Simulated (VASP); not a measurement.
Al2Ru: single point with PBEsol

The system is Al2Ru.

```
Al Ru
1.0
    -1.52988    1.52988    4.11987
     1.52988   -1.52988    4.11987
     1.52988    1.52988   -4.11987
Al Ru
2 1
Direct
  0.66035 0.66035 0.00000
  0.33965 0.33965 0.00000
  0.00000 0.00000 0.00000
```

- Program: VASP 6.6.1
- Task: single point
- Functional: PBEsol
- Potentials or basis: VASP PAW PBE potentials, release 64 (Al, Ru_pv)
- Cutoff: 520 eV
- k mesh: 18 × 18 × 18
- Occupations: gaussian, width 0.1 eV
- Spin: no spin polarisation
- Dipole correction: no
- Further INCAR settings: ALGO = Fast; EDIFF = 1e-07; NBANDS = 17

* Pressure: 12.8 GPa
* Band gap on the k mesh: zero (bands 10 and 11 overlap by 0.17 eV)

Stress tensor (GPa, compression positive):
```
12.75  0.00  0.00
 0.00 12.75  0.00
 0.00  0.00 12.83
```

Levels at points of the mesh, in eV from the Fermi level:
| k point | band 6 | band 7 | band 8 | band 9 | band 10 | band 11 | band 12 | band 13 | band 14 | band 15 |
| --- | --- | --- | --- | --- | --- | --- | --- | --- | --- | --- |
| (0.00, 0.00, 0.00) | -4.16 | -2.14 | -2.14 | -1.94 | -1.00 | 2.68 | 4.50 | 6.40 | 6.40 | 6.54 |
| (0.50, 0.00, 0.00) | -4.90 | -3.18 | -2.84 | -2.73 | -1.54 | 0.69 | 3.38 | 5.25 | 7.17 | 8.77 |
| (0.50, 0.50, 0.00) | -3.69 | -3.68 | -3.34 | -1.25 | -0.33 | 0.35 | 2.07 | 2.11 | 4.88 | 5.90 |
| (0.50, 0.50, 0.50) | -4.34 | -2.87 | -1.66 | -1.66 | -0.97 | 3.27 | 3.27 | 6.32 | 6.87 | 8.97 |

It took 3.8 min on 1 thread of Intel(R) Xeon(R) 6975P-C (Granite Rapids) (shared host), peak memory 0.45 GiB.

Caveat: the cell stands under pressure; the PAW data sets were made with another functional, which shifts forces and pressure a little.
